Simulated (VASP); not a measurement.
## Mg2C3: single point with PBE

Crystal: Mg2C3.

```
CELL_PARAMETERS angstrom
3.85740 0.00000 0.00000
0.00000 3.85740 0.00000
0.00000 0.00000 5.42249
ATOMIC_POSITIONS crystal
Mg 0.50000 0.00000 0.00000
Mg 0.00000 0.50000 0.00000
C 0.00000 0.00000 0.74205
C 0.00000 0.00000 0.25795
C 0.00000 0.00000 0.50000
```

The cell was generated, and may not be a known phase.

- Program: VASP 6.6.1
- Task: single point
- Functional: PBE
- Potentials or basis: VASP PAW PBE potentials, release 64 (Mg, C)
- Cutoff: 600 eV
- k mesh: 5 × 5 × 2
- Occupations: gaussian, width 0.2 eV
- Spin: no spin polarisation

```
Pressure               : 0.0 GPa
Largest force          : 0.040 eV/Å
Band gap on the k mesh : zero (bands 8 and 9 overlap by 0.72 eV)
```

Forces in eV/Å, atoms in the order of the input:
```
Mg   0.000  0.000  0.000
Mg   0.000  0.000  0.000
C    0.000  0.000  0.040
C    0.000  0.000 -0.040
C    0.000  0.000  0.000
```

Levels at points of the mesh, in eV from the Fermi level:
```csv
k point,band 6,band 7,band 8,band 9,band 10,band 11
"(0.00, 0.00, 0.00)",-2.57,0.19,0.42,0.42,3.47,3.47
"(0.00, 0.00, 0.50)",-3.11,-0.68,-0.68,0.55,3.54,6.03
```

Wall time 24 s on 1 thread of Intel(R) Xeon(R) Processor (Emerald Rapids), with other jobs on the host, peak memory 0.21 GiB.

Caveat: the k points lie up to 0.58 Å⁻¹ apart, too coarse for converged energies and pressures of a metal.
